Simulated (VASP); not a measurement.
# CdI2 (P-3m1) in VASP: dielectric tensor with PBE

Aim: the dielectric tensor of CdI2 with PBE.

All numbers are computed with VASP 6.6.1; they aren't measurements. Logs are shortened: lines on timing, memory, paths and dates and some standing lists are left out, and cuts for length are marked.

## (1) The cell of the first run

The structure is trigonal, space group P-3m1 (No. 164). The conventional cell has a = 4.247 Å, b = 4.247 Å, c = 20.692 Å, α = 90.00°, β = 90.00°, γ = 120.00°. Within 3.9 Å of Cd (site symmetry 3m) lie 6 I at 2.99 Å. Cd (site symmetry -3m) has 6 I at 2.99 Å within 3.9 Å. Within 3.9 Å of I (site symmetry 3m) lie 3 Cd at 2.99 Å. Within 3.9 Å of I (site symmetry 3m) lie 3 Cd at 2.99 Å. I (site symmetry 3m) has 3 Cd at 2.99 Å within 3.9 Å.

## (2) Dielectric tensor, PBE

File INCAR:

```
SYSTEM = CdI2
PREC = Accurate
ENCUT = 400
EDIFF = 1E-8
ISMEAR = 0
SIGMA = 0.01
LREAL = .FALSE.
LASPH = .TRUE.
NELM = 120
ALGO = Normal
ISIF = 2
LWAVE = .FALSE.
LCHARG = .FALSE.
GGA = PE
LEPSILON = .TRUE.
GGA_COMPAT = .FALSE.
```

File KPOINTS:

```
Automatic mesh
0
G
  6 6 2
  0 0 0
```

File POSCAR:

```
CdI2
1.0
    4.2468179188      0.0000000000      0.0000000000
   -2.1234089594      3.6778522029      0.0000000000
    0.0000000000      0.0000000000     20.6923892625
Cd I
3 6
Direct
    0.6666666667      0.3333333333      0.3331655910
    0.3333333333      0.6666666667      0.6668344090
    0.0000000000      0.0000000000      0.0000000000
    0.3333333333      0.6666666667      0.0830957573
    0.3333333333      0.6666666667      0.4162484389
    0.6666666667      0.3333333333      0.9169042427
    0.6666666667      0.3333333333      0.5837515611
    0.0000000000      0.0000000000      0.2500582723
    0.0000000000      0.0000000000      0.7499417277
```

Potentials or basis: VASP PAW PBE potentials, release 64 (Cd, I).

Run with:

```
> cat potpaw_PBE.64/Cd/POTCAR potpaw_PBE.64/I/POTCAR > POTCAR
> mpirun -np 1 vasp_std > vasp.out
```

OUTCAR:

```text
SYSTEM = CdI2
   PREC = Accurate
   ENCUT = 400
   EDIFF = 1E-8
   ISMEAR = 0
   LREAL = .FALSE.
   LASPH = .TRUE.
   NELM = 120
   ISIF = 2
   GGA = PE
   LEPSILON = .TRUE.

 ion  position               nearest neighbor table
   1  0.667  0.333  0.333-   5 2.99   5 2.99   5 2.99   8 2.99   8 2.99   8 2.99
   2  0.333  0.667  0.667-   7 2.99   7 2.99   7 2.99   9 2.99   9 2.99   9 2.99
   3  0.000  0.000  0.000-   4 2.99   6 2.99   4 2.99   6 2.99   6 2.99   4 2.99
   4  0.333  0.667  0.083-   3 2.99   3 2.99   3 2.99
   5  0.333  0.667  0.416-   1 2.99   1 2.99   1 2.99
   6  0.667  0.333  0.917-   3 2.99   3 2.99   3 2.99
   7  0.667  0.333  0.584-   2 2.99   2 2.99   2 2.99
   8  0.000  0.000  0.250-   1 2.99   1 2.99   1 2.99
   9  0.000  0.000  0.750-   2 2.99   2 2.99   2 2.99

  LATTYP: Found a hexagonal cell.
 ALAT       =     4.2468179188
 C/A-ratio  =     4.8724455953

  Lattice vectors:

 A1 = (   4.2468179188,   0.0000000000,   0.0000000000)
 A2 = (  -2.1234089594,   3.6778522029,   0.0000000000)
 A3 = (   0.0000000000,   0.0000000000,  20.6923892625)

Analysis of symmetry for initial positions (statically):
=====================================================================
 Subroutine PRICEL returns:
 Original cell was already a primitive cell.

 Routine SETGRP: Setting up the symmetry group for a
 hexagonal supercell.

 Subroutine GETGRP returns: Found 12 space group operations
 (whereof 12 operations were pure point group operations)
 out of a pool of 24 trial point group operations.

The static configuration has the point symmetry D_3d.

Analysis of symmetry for dynamics (positions and initial velocities):
=====================================================================
 Subroutine PRICEL returns:
 Original cell was already a primitive cell.

 Routine SETGRP: Setting up the symmetry group for a
 hexagonal supercell.

 Subroutine GETGRP returns: Found 12 space group operations
 (whereof 12 operations were pure point group operations)
 out of a pool of 24 trial point group operations.

The dynamic configuration has the point symmetry D_3d.

 Subroutine INISYM returns: Found 12 space group operations
 (whereof 12 operations are pure point group operations),
 and found     1 'primitive' translations

----------------------------------------------------------------------------------------

                                     Primitive cell

  volume of cell :     323.1979

  direct lattice vectors                    reciprocal lattice vectors
     4.246817919  0.000000000  0.000000000     0.235470420  0.135948911  0.000000000
    -2.123408959  3.677852203  0.000000000     0.000000000  0.271897821  0.000000000
     0.000000000  0.000000000 20.692389263     0.000000000  0.000000000  0.048326947

  length of vectors
     4.246817919  4.246817919 20.692389263     0.271897821  0.271897821  0.048326947

  position of ions in fractional coordinates (direct lattice)
     0.666666667  0.333333333  0.333165591
     0.333333333  0.666666667  0.666834409
     0.000000000  0.000000000  0.000000000
     0.333333333  0.666666667  0.083095757
     0.333333333  0.666666667  0.416248439
     0.666666667  0.333333333  0.916904243
     0.666666667  0.333333333  0.583751561
     0.000000000  0.000000000  0.250058272
     0.000000000  0.000000000  0.749941728

  ion indices of the primitive-cell ions
   primitive index   ion index
                 1           1
                 2           2
                 3           3
                 4           4
                 5           5
                 6           6
                 7           7
                 8           8
[... 106 lines left out ...]

 val. band max:        1.9646440789   @ k =   0.1667   0.0000   0.0000
 cond. band min:       4.1722891316   @ k =   0.5000   0.0000   0.0000
 fundamental gap:      2.2076450527
 Fermi energy:         2.0628808623

 k-point     1 :       0.0000    0.0000    0.0000
  band No.  band energies     occupation
      1     -10.1375      2.00000
      2     -10.0287      2.00000
      3     -10.0250      2.00000
      4      -9.5940      2.00000
      5      -9.5881      2.00000
      6      -9.4450      2.00000
[... 675 lines left out ...]
     45       7.6653      0.00000
     46       8.4006      0.00000

  FORCE on cell =-STRESS in cart. coord.  units (eV):
  Direction    XX          YY          ZZ          XY          YZ          ZX
  --------------------------------------------------------------------------------------
  -------------------------------------------------------------------------------------
  Total        3.1381152      3.1381152      2.9183168     -0.0000000      0.0000000     -0.0000000
  in kB       15.5564650     15.5564650     14.4668663     -0.0000000      0.0000000     -0.0000000
  external PRESSURE =      15.1932654 kB  Pullay stress =       0.0000000 kB

 VOLUME and BASIS-vectors are now :
 -----------------------------------------------------------------------------
  energy-cutoff  :      400.00
  volume of cell :      323.20
      direct lattice vectors                 reciprocal lattice vectors
     4.246817919  0.000000000  0.000000000     0.235470420  0.135948911  0.000000000
    -2.123408959  3.677852203  0.000000000     0.000000000  0.271897821  0.000000000
     0.000000000  0.000000000 20.692389263     0.000000000  0.000000000  0.048326947

 POSITION                                       TOTAL-FORCE (eV/Angst)
 -----------------------------------------------------------------------------------
      2.12341      1.22595      6.89399        -0.000000     -0.000000     -0.001781
     -0.00000      2.45190     13.79840         0.000000      0.000000      0.001781
      0.00000      0.00000      0.00000        -0.000000      0.000000      0.000000
     -0.00000      2.45190      1.71945        -0.000000     -0.000000      0.090844
     -0.00000      2.45190      8.61317         0.000000     -0.000000      0.085577
      2.12341      1.22595     18.97294         0.000000      0.000000     -0.090844
      2.12341      1.22595     12.07921         0.000000      0.000000     -0.085577
      0.00000      0.00000      5.17430         0.000000     -0.000000     -0.089110
      0.00000      0.00000     15.51809        -0.000000      0.000000      0.089110
 -----------------------------------------------------------------------------------
    total drift:                                0.000000      0.000000      0.000000

  FREE ENERGIE OF THE ION-ELECTRON SYSTEM (eV)
  ---------------------------------------------------
  free  energy   TOTEN  =       -16.4689235370 eV

  energy  without entropy=      -16.4689235370  energy(sigma->0) =      -16.46892354

 HEAD OF MICROSCOPIC STATIC DIELECTRIC TENSOR (INDEPENDENT PARTICLE, excluding Hartree and local field effects)
 ------------------------------------------------------
           6.056331     0.000000    -0.000000
           0.000000     6.056331     0.000000
           0.000000     0.000000     5.796091
 ------------------------------------------------------

 Free energy of the ion-electron system (eV)
  ---------------------------------------------------
  ---------------------------------------------------
  free energy    TOTEN  =        -4.50994313 eV

  energy without entropy =       -4.50994313

------------------------ aborting loop because EDIFF is reached ----------------------------------------

--------------------------------------- Ionic step        2  -------------------------------------------

------------------------ aborting loop because EDIFF is reached ----------------------------------------

--------------------------------------- Ionic step        3  -------------------------------------------

 Free energy of the ion-electron system (eV)
  ---------------------------------------------------
  ---------------------------------------------------
  free energy    TOTEN  =        -3.56486293 eV

  energy without entropy =       -3.56486293

------------------------ aborting loop because EDIFF is reached ----------------------------------------

 PIEZOELECTRIC TENSOR FIELD DIRECTION 3  (e Angst)
 -----------------------------------------------------------------------------
     0.00256  0.00000 -0.00000           (  0.00000 -0.00000  0.00000)
    -0.00000  0.00256 -0.00000           (  0.00000  0.00000  0.00000)
     0.00000  0.00000  0.00490           (  0.00000  0.00000  0.00000)

 PIEZOELECTRIC TENSOR FIELD DIRECTION 3  (C/m^2)
 -----------------------------------------------------------------------------
     0.00013  0.00000 -0.00000
    -0.00000  0.00013 -0.00000
     0.00000  0.00000  0.00024

 MACROSCOPIC STATIC DIELECTRIC TENSOR (including local field effects in DFT)
 ------------------------------------------------------
           5.653011    -0.000000     0.000000
           0.000000     5.653011     0.000000
          -0.000000    -0.000000     4.641266
 ------------------------------------------------------

 PIEZOELECTRIC TENSOR (including local field effects)  for field in x, y, z        (e  Angst)
          XX          YY          ZZ          XY          YZ          ZX
  --------------------------------------------------------------------------------
  x     0.00000     0.00000     0.00000     0.00000     0.00000     0.00000
  y     0.00000     0.00000     0.00000     0.00000     0.00000     0.00000
  z     0.00000     0.00000     0.00000     0.00000     0.00000     0.00000

 PIEZOELECTRIC TENSOR (including local field effects)  for field in x, y, z        (C/m^2)
          XX          YY          ZZ          XY          YZ          ZX
  --------------------------------------------------------------------------------
  x     0.00000     0.00000     0.00000     0.00000     0.00000     0.00000
  y     0.00000     0.00000     0.00000     0.00000     0.00000     0.00000
  z     0.00000     0.00000     0.00000     0.00000     0.00000     0.00000

 BORN EFFECTIVE CHARGES (including local field effects) (in |e|, cummulative output)
 ---------------------------------------------------------------------------------
 ion    1
    1     2.96994     0.00000     0.00000
    2     0.00000     2.96994     0.00000
    3    -0.00000     0.00000     1.68242
 ion    2
    1     2.96994     0.00000     0.00000
    2     0.00000     2.96994     0.00000
    3     0.00000     0.00000     1.68242
 ion    3
    1     2.95907     0.00000     0.00000
    2     0.00000     2.95907     0.00000
    3     0.00000     0.00000     1.66347
 ion    4
    1    -1.48828     0.00000     0.00000
    2     0.00000    -1.48828     0.00000
    3     0.00000    -0.00000    -0.83829
 ion    5
[... 4 lines left out ...]
    1    -1.48828     0.00000    -0.00000
    2     0.00000    -1.48828     0.00000
    3    -0.00000    -0.00000    -0.83829
 ion    7
    1    -1.46750     0.00000     0.00000
    2     0.00000    -1.46750     0.00000
    3     0.00000    -0.00000    -0.84784
 ion    8
    1    -1.49369     0.00000     0.00000
    2     0.00000    -1.49369     0.00000
    3    -0.00000     0.00000    -0.82803
 ion    9
    1    -1.49369     0.00000     0.00000
    2     0.00000    -1.49369     0.00000
    3     0.00000    -0.00000    -0.82803
```

Run time: 41 min. Hardware: 1 thread of AMD EPYC 9R14 (Zen 4), shared host; peak memory 0.74 GiB.

Results:

| Item | Value |
| --- | --- |
| Band gap on the k mesh | 2.21 eV (least direct gap 2.34 eV) |
| Electronic dielectric tensor (diagonal) | 5.65, 5.65, 4.64 |
| Born charges (mean of the diagonal) | Cd +2.54, +2.53 (each value once); I -1.27, -1.26 (each value once) e |

Levels at points of the mesh, in eV from the valence-band top:
```tsv
k point	band 37	band 38	band 39	band 40	band 41	band 42
(0.00, 0.00, 0.00)	-0.04	-0.03	-0.03	2.45	3.33	3.33
(0.50, 0.00, 0.00)	-0.35	-0.26	-0.14	2.21	2.49	2.60
(0.00, 0.00, 0.50)	-0.10	-0.01	-0.01	2.77	2.78	3.59
(0.50, 0.00, 0.50)	-0.31	-0.21	-0.20	2.25	2.35	2.69
```

Electronic dielectric tensor:
```
5.65 0.00 0.00
0.00 5.65 0.00
0.00 0.00 4.64
```

Born effective charge tensors (e):
atom 1, Cd
```
2.97 0.00 0.00
0.00 2.97 0.00
0.00 0.00 1.68
```
atom 2, Cd
```
2.97 0.00 0.00
0.00 2.97 0.00
0.00 0.00 1.68
```
atom 3, Cd
```
2.96 0.00 0.00
0.00 2.96 0.00
0.00 0.00 1.66
```
atom 4, I
```
-1.49  0.00  0.00
 0.00 -1.49  0.00
 0.00  0.00 -0.84
```
atom 5, I
```
-1.47  0.00  0.00
 0.00 -1.47  0.00
 0.00  0.00 -0.85
```
atom 6, I
```
-1.49  0.00  0.00
 0.00 -1.49  0.00
 0.00  0.00 -0.84
```
atom 7, I
```
-1.47  0.00  0.00
 0.00 -1.47  0.00
 0.00  0.00 -0.85
```
atom 8, I
```
-1.49  0.00  0.00
 0.00 -1.49  0.00
 0.00  0.00 -0.83
```
atom 9, I
```
-1.49  0.00  0.00
 0.00 -1.49  0.00
 0.00  0.00 -0.83
```

Caveat: spin-orbit coupling is left out, which moves the levels of the heavy elements; this functional lacks dispersion, which binds layers or chains, so the pressure and a relaxed spacing across them are unreliable. A k mesh can miss the band edges.
